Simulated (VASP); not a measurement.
# Ti (Fm-3m) in VASP: further runs

Ti is run at these levels: PBE; tasks: single point.

All numbers are computed with VASP 6.6.1; they aren't measurements. Logs are shortened: lines on timing, memory, paths and dates and some standing lists are left out, and cuts for length are marked.

## (1) The cell of the first run

The structure is cubic, space group Fm-3m (No. 225). The conventional cell has a = 4.193 Å, b = 4.193 Å, c = 4.193 Å, α = 90.00°, β = 90.00°, γ = 90.00°. Ti (site symmetry m-3m) has 12 Ti at 2.96 Å within 3.9 Å.

This isn't the form of Ti at room conditions, which is hcp.

## (2) Single point, PBE, collinear spin (18.42 Å³/atom)

File INCAR:

```
SYSTEM = Ti
PREC     = Accurate       ! precision mode
ENCUT    = 520            ! plane-wave cutoff, eV
EDIFF    = 1E-6           ! SCF threshold, eV
ISMEAR   = 0              ! smearing method
SIGMA    = 0.15           ! smearing width, eV
LREAL    = .FALSE.        ! projectors in reciprocal space
LASPH    = .TRUE.         ! aspherical terms in the spheres
NELM     = 150            ! most SCF steps
ALGO     = Normal         ! electronic algorithm
ISIF     = 2              ! what is computed and relaxed
LWAVE    = .FALSE.        ! write WAVECAR
LCHARG   = .FALSE.        ! write CHGCAR
ISPIN    = 2              ! spin polarisation
MAGMOM   = 0.25           ! initial moments
LORBIT   = 11             ! projections on sites
NUPDOWN  = 0.25           ! fixed moment
LMAXMIX  = 4              ! l up to which the mixer works
GGA      = PE             ! functional
NBANDS   = 16             ! bands
```

File KPOINTS:

```
Automatic mesh
0
G
  20 20 20
  0 0 0
```

File POSCAR:

```
Ti
1.0
    0.0000000000      2.0962897449      2.0962897449
    2.0962897449      0.0000000000      2.0962897449
    2.0962897449      2.0962897449      0.0000000000
Ti
1
Direct
    0.0000000000      0.0000000000      0.0000000000
```

Potentials or basis: VASP PAW PBE potentials, release 64 (Ti_sv).

Launch:

```sh
$ cat potpaw_PBE.64/Ti_sv/POTCAR > POTCAR
$ mpirun -np 1 vasp_std > vasp.out
```

OUTCAR:

```text
SYSTEM = Ti
   PREC = Accurate
   ENCUT = 520
   EDIFF = 1E-6
   ISMEAR = 0
   LREAL = .FALSE.
   LASPH = .TRUE.
   NELM = 150
   ISIF = 2
   ISPIN = 2
   LORBIT = 11
   NUPDOWN = 0.25
   GGA = PE

 ion  position               nearest neighbor table
   1  0.000  0.000  0.000-

  LATTYP: Found a face centered cubic cell.
 ALAT       =     4.1925794898

  Lattice vectors:

 A1 = (   0.0000000000,   2.0962897449,   2.0962897449)
 A2 = (   2.0962897449,   0.0000000000,   2.0962897449)
 A3 = (   2.0962897449,   2.0962897449,   0.0000000000)

Analysis of symmetry for initial positions (statically):
=====================================================================
 Subroutine PRICEL returns:
 Original cell was already a primitive cell.

 Routine SETGRP: Setting up the symmetry group for a
 face centered cubic supercell.

 Subroutine GETGRP returns: Found 48 space group operations
 (whereof 48 operations were pure point group operations)
 out of a pool of 48 trial point group operations.

The static configuration has the point symmetry O_h .

Analysis of symmetry for dynamics (positions and initial velocities):
=====================================================================
 Subroutine PRICEL returns:
 Original cell was already a primitive cell.

 Routine SETGRP: Setting up the symmetry group for a
 face centered cubic supercell.

 Subroutine GETGRP returns: Found 48 space group operations
 (whereof 48 operations were pure point group operations)
 out of a pool of 48 trial point group operations.

The dynamic configuration has the point symmetry O_h .

Analysis of structural, dynamic, and magnetic symmetry:
=====================================================================
 Subroutine PRICEL returns:
 Original cell was already a primitive cell.

 Routine SETGRP: Setting up the symmetry group for a
 face centered cubic supercell.

 Subroutine GETGRP returns: Found 48 space group operations
 (whereof 48 operations were pure point group operations)
 out of a pool of 48 trial point group operations.

The overall configuration has the point symmetry O_h .

 Subroutine INISYM returns: Found 48 space group operations
 (whereof 48 operations are pure point group operations),
 and found     1 'primitive' translations

----------------------------------------------------------------------------------------

                                     Primitive cell

  volume of cell :      18.4240

  direct lattice vectors                    reciprocal lattice vectors
     0.000000000  2.096289745  2.096289745    -0.238516646  0.238516646  0.238516646
     2.096289745  0.000000000  2.096289745     0.238516646 -0.238516646  0.238516646
     2.096289745  2.096289745  0.000000000     0.238516646  0.238516646 -0.238516646

  length of vectors
     2.964601388  2.964601388  2.964601388     0.413122950  0.413122950  0.413122950

  position of ions in fractional coordinates (direct lattice)
     0.000000000  0.000000000  0.000000000

  ion indices of the primitive-cell ions
   primitive index   ion index
                 1           1

----------------------------------------------------------------------------------------

 KPOINTS: Automatic mesh

Automatic generation of k-mesh.
 Grid dimensions read from file:
 generate k-points for:   20   20   20

 Generating k-lattice:

  Cartesian coordinates                     Fractional coordinates (reciprocal lattice)
    -0.011925832  0.011925832  0.011925832     0.050000000  0.000000000  0.000000000
     0.011925832 -0.011925832  0.011925832     0.000000000  0.050000000  0.000000000
     0.011925832  0.011925832 -0.011925832     0.000000000  0.000000000  0.050000000

  Length of vectors
     0.020656148  0.020656148  0.020656148

  Shift w.r.t. Gamma in fractional coordinates (k-lattice)
     0.000000000  0.000000000  0.000000000

 Subroutine IBZKPT returns following result:
 ===========================================

 Found    256 irreducible k-points:

 Following reciprocal coordinates:
            Coordinates               Weight
  0.000000  0.000000  0.000000      1.000000
  0.050000  0.000000  0.000000      8.000000
  0.100000  0.000000  0.000000      8.000000
  0.150000  0.000000  0.000000      8.000000
  0.200000  0.000000  0.000000      8.000000
  0.250000  0.000000  0.000000      8.000000
[... 16 lines left out ...]
 -0.400000  0.050000  0.000000     24.000000
 -0.350000  0.050000  0.000000     24.000000
 [... further k-points ...]
   k-points           NKPTS =    256   k-points in BZ     NKDIM =    256   number of bands    NBANDS=     16
   number of dos      NEDOS =    301   number of ions     NIONS =      1
   total plane-waves  NPLWV =  13824
   dimension x,y,z NGX =    24 NGY =   24 NGZ =   24
   dimension x,y,z NGXF=    48 NGYF=   48 NGZF=   48
   ions per type =               1
   NGX,Y,Z   is equivalent  to a cutoff of  13.46, 13.46, 13.46 a.u.
   NGXF,Y,Z  is equivalent  to a cutoff of  26.92, 26.92, 26.92 a.u.
 SYSTEM =  Ti
   PREC   = accura    normal or accurate (medium, high low for compatibility)
   ISTART =      0    job   : 0-new  1-cont  2-samecut
   ICHARG =      2    charge: 1-file 2-atom 10-const
   ISPIN  =      2    spin polarized calculation?
   LNONCOLLINEAR =      F non collinear calculations
   LSORBIT =      F    spin-orbit coupling
   LASPH  =      T    aspherical Exc in radial PAW
   ENCUT  =  520.0 eV  38.22 Ry    6.18 a.u.   5.51  5.51  5.51*2*pi/ulx,y,z
   NELM   =    150;   NELMIN=  2; NELMDL= -5     # of ELM steps
   EDIFF  = 0.1E-05   stopping-criterion for ELM
   LREAL  =      F    real-space projection
   EDIFFG = 0.1E-04   stopping-criterion for IOM
   NSW    =      0    number of steps for IOM
   IBRION =     -1    ionic relax: 0-MD 1-quasi-New 2-CG
   NFREE  =      0    steps in history (QN), initial steepest desc. (CG)
   ISIF   =      2    stress and relaxation
   ISYM   =      2    0-nonsym 1-usesym 2-fastsym
   POTIM  = 0.5000    time-step for ionic-motion
   TEBEG  =    0.0;   TEEND  =   0.0 temperature during run
   PSTRESS=    0.0 pullay stress
   NELECT =      12.0000    total number of electrons
   NUPDOWN=       0.2500    fix difference up-down
   EMIN   =  10.00;   EMAX   =-10.00  energy-range for DOS
   EFERMI =   0.00;   METHOD = LEGACY
   ISMEAR =     0;   SIGMA  =   0.15  broadening in eV -4-tet -1-fermi 0-gaus
   EFERMI_NEDOS =   21; number of points for ismear=-14 and -15
   IALGO  =     38    algorithm
   IMIX   =      4    mixing-type and parameters
     AMIX     =   0.40;   BMIX     =  1.00
     AMIX_MAG =   1.60;   BMIX_MAG =  1.00
  volume/ion in A,a.u.               =      18.42       124.33
  Fermi-wavevector in a.u.,A,eV,Ry     =   1.419081  2.681675 27.399299  2.013792
  Thomas-Fermi vector in A             =   2.540139
   LORBIT       =     11    0 simple, 1 ext, 2 COOP (PROOUT), +10 PAW based schemes
   GGA     = PE    functional components
   LHFCALC =     F    Hartree Fock is set to
   AEXX    =    0.0000 exact exchange contribution
   IVDW    =     0    specifies the selected vdW correction
   LEPSILON=     F    determine dielectric tensor
   LRPA    =     F    only Hartree local field effects (RPA)
 spin polarized calculation
 Gauss-broadening in eV      SIGMA  =   0.15
  energy-cutoff  :      520.00
  volume of cell :       18.42
 maximum number of plane-waves:       531
 NGX is ok and might be reduce to    24

 number of electron      11.9999997 magnetization       0.2500000

 Free energy of the ion-electron system (eV)
  ---------------------------------------------------
  ext. energy  EPLUGINS =         0.00000000
  ---------------------------------------------------
  free energy    TOTEN  =        -7.76250304 eV

  energy without entropy =       -7.74176243  energy(sigma->0) =       -7.75213274

 E-fermi :   7.5697     XC(G=0): -11.2226

 val. band max:        7.6486973568   @ k =  -0.3500   0.2500   0.0500
 cond. band min:       7.5777538127   @ k =  -0.3000   0.4500   0.2000
 fundamental gap:     -0.0709435441
 Fermi energy:         7.6544178159

 spin component 1

 k-point     1 :       0.0000    0.0000    0.0000
  band No.  band energies     occupation
      1     -49.2765      1.00000
      2     -25.1969      1.00000
      3     -25.1969      1.00000
      4     -25.1969      1.00000
      5       1.5678      1.00000
      6       8.3508      0.00000
[... 8 lines left out ...]
     15      30.3463      0.00000
     16      31.1004      0.00000
[... 419 lines left out ...]
 k-point    24 :      -0.3500    0.0500    0.0000
  band No.  band energies     occupation
      1     -49.1957      1.00000
      2     -25.6550      1.00000
      3     -25.2715      1.00000
      4     -25.2534      1.00000
      5       4.6015      1.00000
      6       7.5102      0.91301
[... 8 lines left out ...]
     15      28.7509      0.00000
     16      29.2772      0.00000

 [... further k-points ...]

 spin component 2

 k-point     1 :       0.0000    0.0000    0.0000
  band No.  band energies     occupation
      1     -49.1298      1.00000
      2     -25.0507      1.00000
      3     -25.0507      1.00000
      4     -25.0507      1.00000
      5       1.7512      1.00000
      6       8.5419      0.00000
[... 8 lines left out ...]
     15      30.4654      0.00000
     16      31.3126      0.00000
[... 419 lines left out ...]
 k-point    24 :      -0.3500    0.0500    0.0000
  band No.  band energies     occupation
      1     -49.0492      1.00000
      2     -25.5072      1.00000
      3     -25.1249      1.00000
      4     -25.1069      1.00000
      5       4.7959      1.00000
      6       7.6927      0.12298
[... 8 lines left out ...]
     15      28.9015      0.00000
     16      29.4486      0.00000

 [... further k-points ...]

------------------------ aborting loop because EDIFF is reached ----------------------------------------

  FORCE on cell =-STRESS in cart. coord.  units (eV):
  Direction    XX          YY          ZZ          XY          YZ          ZX
  --------------------------------------------------------------------------------------
  -------------------------------------------------------------------------------------
  Total       -0.6488754     -0.6488754     -0.6488754     -0.0000000     -0.0000000     -0.0000000
  in kB      -56.4271298    -56.4271298    -56.4271298     -0.0000000     -0.0000000     -0.0000000
  external PRESSURE =     -56.4271298 kB  Pullay stress =       0.0000000 kB

 VOLUME and BASIS-vectors are now :
 -----------------------------------------------------------------------------
  energy-cutoff  :      520.00
  volume of cell :       18.42
      direct lattice vectors                 reciprocal lattice vectors
     0.000000000  2.096289745  2.096289745    -0.238516646  0.238516646  0.238516646
     2.096289745  0.000000000  2.096289745     0.238516646 -0.238516646  0.238516646
     2.096289745  2.096289745  0.000000000     0.238516646  0.238516646 -0.238516646

 POSITION                                       TOTAL-FORCE (eV/Angst)
 -----------------------------------------------------------------------------------
      0.00000      0.00000      0.00000         0.000000     -0.000000     -0.000000
 -----------------------------------------------------------------------------------
    total drift:                               -0.000000     -0.000000      0.000000

  FREE ENERGIE OF THE ION-ELECTRON SYSTEM (eV)
  ---------------------------------------------------
  free  energy   TOTEN  =        -7.7625030402 eV

  energy  without entropy=       -7.7417624306  energy(sigma->0) =       -7.75213274

 total charge

# of ion       s       p       d       tot
------------------------------------------
    1        2.236   6.108   1.847  10.190

 magnetization (x)

# of ion       s       p       d       tot
------------------------------------------
    1        0.002   0.017   0.147   0.166
```

Run time: 77 s. Hardware: 1 thread of AMD EPYC 9R45 (Zen 5), shared host; peak memory 0.2 GiB.

What came out:

| Quantity | Value |
| --- | --- |
| Free energy | -7.7625 eV |
| Pressure | -5.6 GPa |
| Net moment | 0.25 μB per cell |
| Site moments | Ti +0.17 μB |
| Valence electrons inside the program's atomic spheres | Ti 10.19 |

Caveat: the cell stands under tension; the total moment is fixed, so each spin has its own Fermi level and the state may be an excited one.

[end of part 1 of 3]
